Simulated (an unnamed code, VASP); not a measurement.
Bi2Te3: VASP beside the unnamed code

```
Bi Te
1.0
     2.23686    1.29145   10.16567
    -2.23686    1.29145   10.16567
     0.00000   -2.58290   10.16567
Bi Te
2 3
Direct
  0.40000 0.40000 0.40000
  0.60000 0.60000 0.60000
  0.00000 0.00000 0.00000
  0.20950 0.20950 0.20950
  0.79050 0.79050 0.79050
```

Change from the starting cell: equal xx and yy strain of +2 %.

Alike in both runs: task single point; functional PBEsol; k mesh 7 × 7 × 7; occupations fermi-dirac, width 0.08 eV; no spin polarisation.

```csv
,VASP,unnamed code
version,VASP 6.6.1,unnamed code
potentials or method,"VASP PAW PBE potentials, release 64 (Bi_d, Te), cutoff 520 eV","all-electron LAPW, scalar-relativistic"
```

|  | VASP | unnamed code | unnamed code less VASP |
| --- | --- | --- | --- |
| pressure (GPa) | -2.4 | -2.4 | +0.02 |
| traceless stress, the component that is largest in VASP (GPa) | 0.14 | 0.14 | +0.002 |
| rms of the force components (eV/Å) | 0.112 | 0.117 | +0.0055 |

VASP's potentials were made for PBE, not for PBEsol. Atom by atom the forces differ by 0.006 eV/Å (rms over components). The unnamed code ran all-electron here, and VASP with PAW potentials.

Spin-orbit coupling is off throughout.

How long it took:

|  | VASP | unnamed code |
| --- | --- | --- |
| wall time | not given | 85 s |
| run on | 1 core | 2 threads |
| processor | Intel Xeon Platinum 8488C (Sapphire Rapids) | Arm Neoverse V1 |
| launch command | `mpirun -np 1 vasp_std > vasp.out` | `dft run input.yaml --threads 2 --pin off --max-ram 8192MiB --backend cpu --events-out ev --progress --plain --runs-dir out` |

Each run was timed once on a host shared with other jobs, which can slow it. A time includes anything else that the run computed. The unnamed code was a development build.
